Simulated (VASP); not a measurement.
# SiO2 (P4_2/mnm) in VASP: notebook

The runs below take SiO2 through single point, with LDA, PBE+D3(BJ).

All numbers are computed with VASP 6.6.1; they aren't measurements. Logs are shortened: lines on timing, memory, paths and dates and some standing lists are left out, and cuts for length are marked.

**1. The cell of the first run**

It takes space group P4_2/mnm (No. 136, tetragonal). The conventional cell has a = 4.155 Å, b = 4.155 Å, c = 2.661 Å, α = 90.00°, β = 90.00°, γ = 90.00°. Within 2.3 Å of Si (site symmetry mmm) lie 6 O at 1.75 to 1.80 Å. O (site symmetry m2m) has 3 Si at 1.75 to 1.80 Å and 1 O at 2.28 Å within 2.3 Å.

**2. Single point, LDA**

Input file INCAR:

```
PREC = Accurate
ENCUT = 520
EDIFF = 1E-6
ISMEAR = 0
SIGMA = 0.01
LREAL = F
LASPH = T
NELM = 100
ALGO = Normal
ISIF = 2
LWAVE = F
LCHARG = F
GGA = CA
NBANDS = 25
```

Input file KPOINTS:

```
regular mesh
0
Gamma
  6 6 8
```

Input file POSCAR:

```
SiO2
1.0
    4.1549107737      0.0000000000      0.0000000000
    0.0000000000      4.1549107737      0.0000000000
    0.0000000000      0.0000000000      2.6614620693
Si O
2 4
Direct
    0.0000000000      0.0000000000      0.0000000000
    0.5000000000      0.5000000000      0.5000000000
    0.3055809600      0.3055809600      0.0000000000
    0.1944190400      0.8055809600      0.5000000000
    0.6944190400      0.6944190400      0.0000000000
    0.8055809600      0.1944190400      0.5000000000
```

Potentials or basis: VASP PAW LDA potentials, release 64 (Si, O).

Started as:

```
cat potpaw_LDA.64/Si/POTCAR potpaw_LDA.64/O/POTCAR > POTCAR
mpirun -np 1 vasp_std > vasp.out
```

OUTCAR:

```text
PREC = Accurate
   ENCUT = 520
   EDIFF = 1E-6
   ISMEAR = 0
   LREAL = F
   LASPH = T
   NELM = 100
   ISIF = 2
   GGA = CA

 ion  position               nearest neighbor table
   1  0.000  0.000  0.000-   4 1.75   6 1.75   4 1.75   6 1.75   5 1.80   3 1.80
   2  0.500  0.500  0.500-   3 1.75   5 1.75   3 1.75   5 1.75   4 1.80   6 1.80
   3  0.306  0.306  0.000-   2 1.75   2 1.75   1 1.80
   4  0.194  0.806  0.500-   1 1.75   1 1.75   2 1.80
   5  0.694  0.694  0.000-   2 1.75   2 1.75   1 1.80
   6  0.806  0.194  0.500-   1 1.75   1 1.75   2 1.80

  LATTYP: Found a simple tetragonal cell.
 ALAT       =     4.1549107737
 C/A-ratio  =     0.6405581766

  Lattice vectors:

 A1 = (   4.1549107737,   0.0000000000,   0.0000000000)
 A2 = (   0.0000000000,   4.1549107737,   0.0000000000)
 A3 = (   0.0000000000,   0.0000000000,   2.6614620693)

Analysis of symmetry for initial positions (statically):
=====================================================================
 Subroutine PRICEL returns:
 Original cell was already a primitive cell.

 Routine SETGRP: Setting up the symmetry group for a
 simple tetragonal supercell.

 Subroutine GETGRP returns: Found 16 space group operations
 (whereof  8 operations were pure point group operations)
 out of a pool of 16 trial point group operations.

The static configuration has the point symmetry D_2h.
 The point group associated with its full space group is D_4h.

Analysis of symmetry for dynamics (positions and initial velocities):
=====================================================================
 Subroutine PRICEL returns:
 Original cell was already a primitive cell.

 Routine SETGRP: Setting up the symmetry group for a
 simple tetragonal supercell.

 Subroutine GETGRP returns: Found 16 space group operations
 (whereof  8 operations were pure point group operations)
 out of a pool of 16 trial point group operations.

The dynamic configuration has the point symmetry D_2h.
 The point group associated with its full space group is D_4h.

 Subroutine INISYM returns: Found 16 space group operations
 (whereof  8 operations are pure point group operations),
 and found     1 'primitive' translations

----------------------------------------------------------------------------------------

                                     Primitive cell

  volume of cell :      45.9456

  direct lattice vectors                    reciprocal lattice vectors
     4.154910774  0.000000000  0.000000000     0.240679055  0.000000000  0.000000000
     0.000000000  4.154910774  0.000000000     0.000000000  0.240679055  0.000000000
     0.000000000  0.000000000  2.661462069     0.000000000  0.000000000  0.375733328

  length of vectors
     4.154910774  4.154910774  2.661462069     0.240679055  0.240679055  0.375733328

  position of ions in fractional coordinates (direct lattice)
     0.000000000  0.000000000  0.000000000
     0.500000000  0.500000000  0.500000000
     0.305580960  0.305580960  0.000000000
     0.194419040  0.805580960  0.500000000
     0.694419040  0.694419040  0.000000000
     0.805580960  0.194419040  0.500000000

  ion indices of the primitive-cell ions
   primitive index   ion index
                 1           1
                 2           2
                 3           3
                 4           4
                 5           5
                 6           6

----------------------------------------------------------------------------------------

 KPOINTS: regular mesh

Automatic generation of k-mesh.
 Grid dimensions read from file:
 generate k-points for:    6    6    8

 Generating k-lattice:

  Cartesian coordinates                     Fractional coordinates (reciprocal lattice)
     0.040113176  0.000000000  0.000000000     0.166666667  0.000000000  0.000000000
     0.000000000  0.040113176  0.000000000     0.000000000  0.166666667  0.000000000
     0.000000000  0.000000000  0.046966666     0.000000000  0.000000000  0.125000000

  Length of vectors
     0.040113176  0.040113176  0.046966666

  Shift w.r.t. Gamma in fractional coordinates (k-lattice)
     0.000000000  0.000000000  0.000000000

 Subroutine IBZKPT returns following result:
 ===========================================

 Found     50 irreducible k-points:

 Following reciprocal coordinates:
            Coordinates               Weight
  0.000000  0.000000  0.000000      1.000000
  0.166667  0.000000  0.000000      4.000000
  0.333333  0.000000  0.000000      4.000000
  0.500000  0.000000  0.000000      2.000000
  0.166667  0.166667  0.000000      4.000000
  0.333333  0.166667  0.000000      8.000000
[... 16 lines left out ...]
  0.333333  0.000000  0.250000      8.000000
  0.500000  0.000000  0.250000      4.000000
 [... further k-points ...]
   k-points           NKPTS =     50   k-points in BZ     NKDIM =     50   number of bands    NBANDS=     25
   number of dos      NEDOS =    301   number of ions     NIONS =      6
   total plane-waves  NPLWV =  20480
   dimension x,y,z NGX =    32 NGY =   32 NGZ =   20
   dimension x,y,z NGXF=    64 NGYF=   64 NGZF=   40
   ions per type =               2   4
   NGX,Y,Z   is equivalent  to a cutoff of  12.80, 12.80, 12.49 a.u.
   NGXF,Y,Z  is equivalent  to a cutoff of  25.61, 25.61, 24.99 a.u.
 SYSTEM =  unknown system
   PREC   = accura    normal or accurate (medium, high low for compatibility)
   ISTART =      0    job   : 0-new  1-cont  2-samecut
   ICHARG =      2    charge: 1-file 2-atom 10-const
   ISPIN  =      1    spin polarized calculation?
   LNONCOLLINEAR =      F non collinear calculations
   LSORBIT =      F    spin-orbit coupling
   LASPH  =      T    aspherical Exc in radial PAW
   ENCUT  =  520.0 eV  38.22 Ry    6.18 a.u.   7.73  7.73  4.95*2*pi/ulx,y,z
   NELM   =    100;   NELMIN=  2; NELMDL= -5     # of ELM steps
   EDIFF  = 0.1E-05   stopping-criterion for ELM
   LREAL  =      F    real-space projection
   EDIFFG = 0.1E-04   stopping-criterion for IOM
   NSW    =      0    number of steps for IOM
   IBRION =     -1    ionic relax: 0-MD 1-quasi-New 2-CG
   NFREE  =      0    steps in history (QN), initial steepest desc. (CG)
   ISIF   =      2    stress and relaxation
   ISYM   =      2    0-nonsym 1-usesym 2-fastsym
   POTIM  = 0.5000    time-step for ionic-motion
   TEBEG  =    0.0;   TEEND  =   0.0 temperature during run
   PSTRESS=    0.0 pullay stress
   NELECT =      32.0000    total number of electrons
   NUPDOWN=      -1.0000    fix difference up-down
   EMIN   =  10.00;   EMAX   =-10.00  energy-range for DOS
   EFERMI =   0.00;   METHOD = LEGACY
   ISMEAR =     0;   SIGMA  =   0.01  broadening in eV -4-tet -1-fermi 0-gaus
   EFERMI_NEDOS =   21; number of points for ismear=-14 and -15
   IALGO  =     38    algorithm
   IMIX   =      4    mixing-type and parameters
     AMIX     =   0.40;   BMIX     =  1.00
     AMIX_MAG =   1.60;   BMIX_MAG =  1.00
  volume/ion in A,a.u.               =       7.66        51.68
  Fermi-wavevector in a.u.,A,eV,Ry     =   1.451143  2.742263 28.651373  2.105817
  Thomas-Fermi vector in A             =   2.568674
   LORBIT       =      0    0 simple, 1 ext, 2 COOP (PROOUT), +10 PAW based schemes
   GGA     = CA    functional components
   LHFCALC =     F    Hartree Fock is set to
   AEXX    =    0.0000 exact exchange contribution
   IVDW    =     0    specifies the selected vdW correction
   LEPSILON=     F    determine dielectric tensor
   LRPA    =     F    only Hartree local field effects (RPA)
 non-spin polarized calculation
 Gauss-broadening in eV      SIGMA  =   0.01
  energy-cutoff  :      520.00
  volume of cell :       45.95
 maximum number of plane-waves:      1266
 NGX is ok and might be reduce to    32

 number of electron      31.9999969 magnetization

 Free energy of the ion-electron system (eV)
  ---------------------------------------------------
  ext. energy  EPLUGINS =         0.00000000
  ---------------------------------------------------
  free energy    TOTEN  =       -51.96952234 eV

  energy without entropy =      -51.96952234  energy(sigma->0) =      -51.96952234

 E-fermi :   8.3515     XC(G=0): -12.8029

 val. band max:        8.2978234309   @ k =   0.0000   0.0000   0.0000
 cond. band min:      14.1157723956   @ k =   0.0000   0.0000   0.0000
 fundamental gap:      5.8179489647
 Fermi energy:         8.3515398731

 k-point     1 :       0.0000    0.0000    0.0000
  band No.  band energies     occupation
      1     -14.2640      2.00000
      2     -10.4440      2.00000
      3     -10.4440      2.00000
      4     -10.1777      2.00000
      5      -2.7296      2.00000
      6       1.7009      2.00000
[... 17 lines left out ...]
     24      22.5656      0.00000
     25      23.9298      0.00000

 k-point     2 :       0.1667    0.0000    0.0000
  band No.  band energies     occupation
      1     -14.1130      2.00000
      2     -11.1478      2.00000
      3     -10.3651      2.00000
      4      -9.7996      2.00000
      5      -2.5419      2.00000
      6       0.9492      2.00000
[... 17 lines left out ...]
     24      21.9527      0.00000
     25      23.7290      0.00000

 k-point     3 :       0.3333    0.0000    0.0000
  band No.  band energies     occupation
      1     -13.6707      2.00000
      2     -12.0897      2.00000
      3     -10.1525      2.00000
      4      -9.7055      2.00000
      5      -2.0175      2.00000
      6      -0.1887      2.00000
[... 552 lines left out ...]
 k-point    23 :       0.3333    0.0000    0.2500
  band No.  band energies     occupation
      1     -12.8932      2.00000
      2     -11.5080      2.00000
      3      -9.8728      2.00000
      4      -9.6698      2.00000
      5      -1.5012      2.00000
      6       0.2613      2.00000
[... 17 lines left out ...]
     24      20.9907      0.00000
     25      21.8719      0.00000

 k-point    24 :       0.5000    0.0000    0.2500
  band No.  band energies     occupation
      1     -12.2698      2.00000
      2     -12.2698      2.00000
      3      -9.7351      2.00000
      4      -9.7351      2.00000
      5      -0.5884      2.00000
      6      -0.5884      2.00000
[... 17 lines left out ...]
     24      20.9819      0.00000
     25      21.8002      0.00000

 [... further k-points ...]

------------------------ aborting loop because EDIFF is reached ----------------------------------------

  FORCE on cell =-STRESS in cart. coord.  units (eV):
  Direction    XX          YY          ZZ          XY          YZ          ZX
  --------------------------------------------------------------------------------------
  -------------------------------------------------------------------------------------
  Total        0.2228855      0.2228855      0.4887799      0.0000000      0.0000000      0.0000000
  in kB        7.7722853      7.7722853     17.0443430      0.0000000      0.0000000      0.0000000
  external PRESSURE =      10.8629712 kB  Pullay stress =       0.0000000 kB

 VOLUME and BASIS-vectors are now :
 -----------------------------------------------------------------------------
  energy-cutoff  :      520.00
  volume of cell :       45.95
      direct lattice vectors                 reciprocal lattice vectors
     4.154910774  0.000000000  0.000000000     0.240679055  0.000000000  0.000000000
     0.000000000  4.154910774  0.000000000     0.000000000  0.240679055  0.000000000
     0.000000000  0.000000000  2.661462069     0.000000000  0.000000000  0.375733328

 POSITION                                       TOTAL-FORCE (eV/Angst)
 -----------------------------------------------------------------------------------
      0.00000      0.00000      0.00000         0.000000      0.000000      0.000000
      2.07746      2.07746      1.33073         0.000000      0.000000      0.000000
      1.26966      1.26966      0.00000        -0.025580     -0.025580      0.000000
      0.80779      3.34712      1.33073         0.025580     -0.025580      0.000000
      2.88525      2.88525      0.00000         0.025580      0.025580     -0.000000
      3.34712      0.80779      1.33073        -0.025580      0.025580     -0.000000
 -----------------------------------------------------------------------------------
    total drift:                                0.000000      0.000000      0.000000

  FREE ENERGIE OF THE ION-ELECTRON SYSTEM (eV)
  ---------------------------------------------------
  free  energy   TOTEN  =       -51.9695223401 eV

  energy  without entropy=      -51.9695223401  energy(sigma->0) =      -51.96952234
```

It took 20 s on 1 thread of AMD EPYC 9R45 (Zen 5), shared host; peak memory 0.13 GiB.

Results:

```
Free energy            : -51.9695 eV
Pressure               : 1.1 GPa
Largest force          : 0.036 eV/Å
Band gap on the k mesh : 5.82 eV
```

Forces on the atoms (eV/Å):
```
Si   0.000  0.000  0.000
Si   0.000  0.000  0.000
O   -0.026 -0.026  0.000
O    0.026 -0.026  0.000
O    0.026  0.026  0.000
O   -0.026  0.026  0.000
```

Levels at points of the mesh, in eV from the valence-band top:
```tsv
k point	band 12	band 13	band 14	band 15	band 16	band 17	band 18	band 19	band 20	band 21
(0.00, 0.00, 0.00)	-3.24	-2.57	-0.91	-0.91	0.00	5.82	6.43	8.37	8.37	10.74
(0.50, 0.00, 0.00)	-4.02	-2.77	-2.77	-1.09	-1.09	7.75	7.75	8.92	8.92	10.92
(0.50, 0.50, 0.00)	-3.38	-2.77	-2.77	-2.36	-2.36	7.40	7.40	9.94	9.94	13.13
(0.00, 0.00, 0.50)	-4.77	-3.25	-3.25	-2.77	-2.77	9.07	9.07	12.50	12.50	12.75
(0.50, 0.00, 0.50)	-4.14	-2.35	-2.35	-1.83	-1.83	8.71	8.71	9.87	9.87	12.00
(0.50, 0.50, 0.50)	-4.60	-1.80	-1.80	-1.61	-1.61	7.18	7.18	10.87	10.87	11.45
```

A k mesh can miss the band edges.

**3. Single point, PBE+D3(BJ)**

This run uses another cell than the first one, of 7.90 Å³/atom.

Input file INCAR:

```
  ALGO = Normal
  EDIFF = 1E-7
  ENCUT = 520
  GGA = PE
  ISIF = 2
  ISMEAR = 0
  IVDW = 12
  LASPH = T
  LCHARG = T
  LELF = T
  LREAL = F
  LVHAR = T
  LWAVE = F
  NBANDS = 25
  NELM = 100
  PREC = Accurate
  SIGMA = 0.01
```

Input file KPOINTS:

```
k-points
0
Gamma
  6 6 8
```

Input file POSCAR:

```
SiO2
1.0
    4.2039889678      0.0000000000      0.0000000000
    0.0000000000      4.2039889678      0.0000000000
    0.0000000000      0.0000000000      2.6825561229
Si O
2 4
Direct
    0.0000000000      0.0000000000      0.0000000000
    0.5000000000      0.5000000000      0.5000000000
    0.3061279561      0.3061279561      0.0000000000
    0.1938720439      0.8061279561      0.5000000000
    0.6938720439      0.6938720439      0.0000000000
    0.8061279561      0.1938720439      0.5000000000
```

Potentials or basis: VASP PAW PBE potentials, release 64 (Si, O).

Started as:

```
cat potpaw_PBE.64/Si/POTCAR potpaw_PBE.64/O/POTCAR > POTCAR
mpirun -np 1 vasp_std > vasp.out
```

Wall time 24 s (1 thread of AMD EPYC 9R45 (Zen 5), shared host); peak memory 0.16 GiB.

It converged, with:

* Free energy: -47.7180 eV
* Pressure: 0.2 GPa
* Largest force: 0.015 eV/Å
* Band gap on the k mesh: 5.29 eV
* Dispersion energy per atom: -0.236 eV

Forces in eV/Å, atoms in the order of the input:
```
Si   0.000  0.000  0.000
Si   0.000  0.000  0.000
O   -0.011 -0.011  0.000
O    0.011 -0.011  0.000
O    0.011  0.011  0.000
O   -0.011  0.011  0.000
```

Stress tensor (GPa, compression positive):
```
-0.03  0.00  0.00
 0.00 -0.03  0.00
 0.00  0.00  0.54
```

Levels at points of the mesh, in eV from the valence-band top:
```tsv
k point	band 13	band 14	band 15	band 16	band 17	band 18	band 19	band 20
(0.00, 0.00, 0.00)	-2.51	-0.87	-0.87	0.00	5.29	6.63	8.36	8.36
(0.50, 0.00, 0.00)	-2.66	-2.66	-1.05	-1.05	7.50	7.50	8.95	8.95
(0.50, 0.50, 0.00)	-2.62	-2.62	-2.22	-2.22	7.21	7.21	9.90	9.90
(0.00, 0.00, 0.50)	-2.99	-2.99	-2.62	-2.62	8.85	8.85	12.48	12.48
(0.50, 0.00, 0.50)	-2.24	-2.24	-1.71	-1.71	8.60	8.60	9.66	9.66
(0.50, 0.50, 0.50)	-1.74	-1.74	-1.52	-1.52	6.97	6.97	10.88	10.88
```

A k mesh can miss the band edges. As with any semilocal functional, this PBE gap is likely too small.
